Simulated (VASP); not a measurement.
Cu3Pt, 4 atoms in the cell. The structure is cubic, space group Pm-3m (No. 221). Conventional cell: a = 3.665 Å, b = 3.665 Å, c = 3.665 Å, α = 90.00°, β = 90.00°, γ = 90.00°. Within 3.4 Å of Cu (site symmetry 4/mmm) lie 8 Cu at 2.59 Å and 4 Pt at 2.59 Å. Within 3.4 Å of Pt (site symmetry m-3m) lie 12 Cu at 2.59 Å. 

```yaml
Program: VASP 6.6.1
Task: single point
Functional: r2SCAN
Potentials_or_basis: VASP PAW PBE potentials, release 64 (Cu, Pt)
Cutoff: 520 eV
k_mesh: 12 × 12 × 12
Occupations: gaussian, width 0.1 eV
Spin: no spin polarisation
Dipole_correction: no
Further_INCAR_settings: ALGO = Normal; EDIFF = 1e-06; NBANDS = 30
```

Potentials or basis: VASP PAW PBE potentials, release 64 (Cu, Pt).

The run is started by

```console
$ cat potpaw_PBE.64/Cu/POTCAR potpaw_PBE.64/Pt/POTCAR > POTCAR
$ cp INCAR.step1 INCAR
$ mpirun -np 1 vasp_std > vasp.out
$ cp INCAR.step2 INCAR
$ mpirun -np 1 vasp_std > vasp.out
```

Hardware: 1 thread of Intel(R) Xeon(R) 6975P-C (Granite Rapids) (shared host).

Task: How long does it take, and how much memory?

Result: Wall time 3.8 min on 1 thread of Intel(R) Xeon(R) 6975P-C (Granite Rapids), on a shared host, peak memory 0.25 GiB. Counts: k points 84.
